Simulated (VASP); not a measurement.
The system is CdI2.

```
Cd I
1.0
     0.00000    3.79934    3.79934
     3.79934    0.00000    3.79934
     3.79934    3.79934    0.00000
Cd I
1 2
Direct
  0.00000 0.00000 0.00000
  0.25000 0.25000 0.25000
  0.75000 0.75000 0.75000
```

Base run:

```yaml
Program: VASP 6.6.1
Functional: HSE06
Potentials_or_basis: VASP PAW PBE potentials, release 64 (Cd, I)
Cutoff: 520 eV
k_mesh: 4 × 4 × 4
Occupations: fermi-dirac, width 0.02 eV
Spin: no spin polarisation
```

Its results: band gap on the k mesh 0.08 eV (least direct gap 1.21 eV); pressure -0.3 GPa.

Task: The run is repeated on the same cell with these changes: functional from HSE06 to PBEsol. What comes out?

Result: Band gap on the k mesh zero (bands 13 and 14 overlap by 0.80 eV); pressure -1.3 GPa.

Caveats: the PAW data sets were made with another functional, which shifts forces and pressure a little; spin-orbit coupling is left out, which moves the levels of the heavy elements.

A k mesh can miss the band edges.

Wall-clock times with 3 atoms in the input: PBEsol single point, 13 s; HSE06 single point, 21 min. They ran on one MPI rank of Intel Xeon Platinum 8488C (Sapphire Rapids). Launch command: `mpirun -np 1 vasp_std > vasp.out`. This isn't a like-for-like benchmark. The hosts were shared with other jobs, which can slow a run.
